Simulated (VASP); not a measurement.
Wanted: the native input for a VASP 6.6.1 run.

| Quantity | Value |
| --- | --- |
| Task | single point |
| Functional | PBE |
| Potentials or basis | VASP PAW PBE potentials, release 64 (Ta_pv, S, N) |
| Cutoff | 600 eV |
| k mesh | 4 × 4 × 1 |
| Occupations | gaussian, width 0.15 eV |
| Spin | no spin polarisation |
| Dipole correction | no |
| Further INCAR settings | ALGO = Normal; EDIFF = 1e-06; NBANDS = 33 |

The structure of Ta2SN4 lies in POSCAR:

```
Ta2SN4
1.0
    3.4625465775      0.0000000000      0.0000000000
   -1.7312732888      2.9986532979      0.0000000000
    0.0000000000      0.0000000000      8.5359534773
Ta S N
2 1 4
Direct
    0.6666666667      0.3333333333      0.1613867796
    0.3333333333      0.6666666667      0.8386132204
    0.0000000000      0.0000000000      0.5000000000
    0.3333333333      0.6666666667      0.6133166982
    0.6666666667      0.3333333333      0.3866833018
    0.3333333333      0.6666666667      0.1207761613
    0.6666666667      0.3333333333      0.8792238387
```

The cell was generated, and may not be a known phase.

One way to write it, as run:

INCAR

```
ALGO     = Normal         # electronic algorithm
EDIFF    = 1E-6           # SCF threshold, eV
ENCUT    = 600            # plane-wave cutoff, eV
GGA      = PE             # functional
GGA_COMPAT= F            
ISIF     = 2              # what is computed and relaxed
ISMEAR   = 0              # smearing method
LASPH    = T              # aspherical terms in the spheres
LCHARG   = T              # write CHGCAR
LELF     = T              # ELF
LREAL    = F              # projectors in reciprocal space
LVHAR    = T            
LWAVE    = F              # write WAVECAR
NBANDS   = 33             # bands
NELM     = 120            # most SCF steps
PREC     = Accurate       # precision mode
SIGMA    = 0.15           # smearing width, eV
```

KPOINTS

```
k-points
0
Gamma
  4 4 1
```

Potentials or basis: VASP PAW PBE potentials, release 64 (Ta_pv, S, N).

The run is started by

```bash
$ cat potpaw_PBE.64/Ta_pv/POTCAR potpaw_PBE.64/S/POTCAR potpaw_PBE.64/N/POTCAR > POTCAR
$ mpirun -np 1 vasp_std > vasp.out
```

It gave:

The pressure is 0.8 GPa, the largest force is 0.095 eV/Å and the band gap on the k mesh is zero (bands 24 and 25 overlap by 0.28 eV).

Caveat: the k points lie up to 0.74 Å⁻¹ apart; spin-orbit coupling is left out, which moves the levels of the heavy elements.

Run time: 28 s on 1 thread of Intel Xeon 8481C (shared host), peak memory 0.23 GiB.
